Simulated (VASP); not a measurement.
MgSe:

```
Se Mg
1.0
     0.00000    2.96893    2.96893
     2.96893    0.00000    2.96893
     2.96893    2.96893    0.00000
Se Mg
1 1
Direct
  0.75000 0.75000 0.75000
  0.00000 0.00000 0.00000
```

Base run:

| Quantity | Value |
| --- | --- |
| Program | VASP 6.6.1 |
| Functional | RPBE |
| Potentials or basis | VASP PAW PBE potentials, release 64 (Se, Mg) |
| Cutoff | 600 eV |
| k mesh | 8 × 8 × 8 |
| Occupations | gaussian, width 0.1 eV |
| Spin | no spin polarisation |

Its results: band gap on the k mesh 2.86 eV; pressure 2.8 GPa.

Question: The run is repeated on the same cell with these changes: functional from RPBE to PBE; occupations from gaussian, width 0.1 eV to gaussian, width 0.02 eV. What comes out?

Answer: Band gap on the k mesh 2.66 eV; pressure 1.3 GPa.

Caveats: the PAW data sets were made with another functional, which shifts forces and pressure a little (at least some runs).

Wall-clock times with 2 atoms in the input: PBE single point, 20 s; RPBE single point, 21 s. They ran on one MPI rank of Intel Xeon Platinum 8259CL (Skylake/Cascade Lake). Each time covers all that its run computed. The hosts were shared with other jobs.
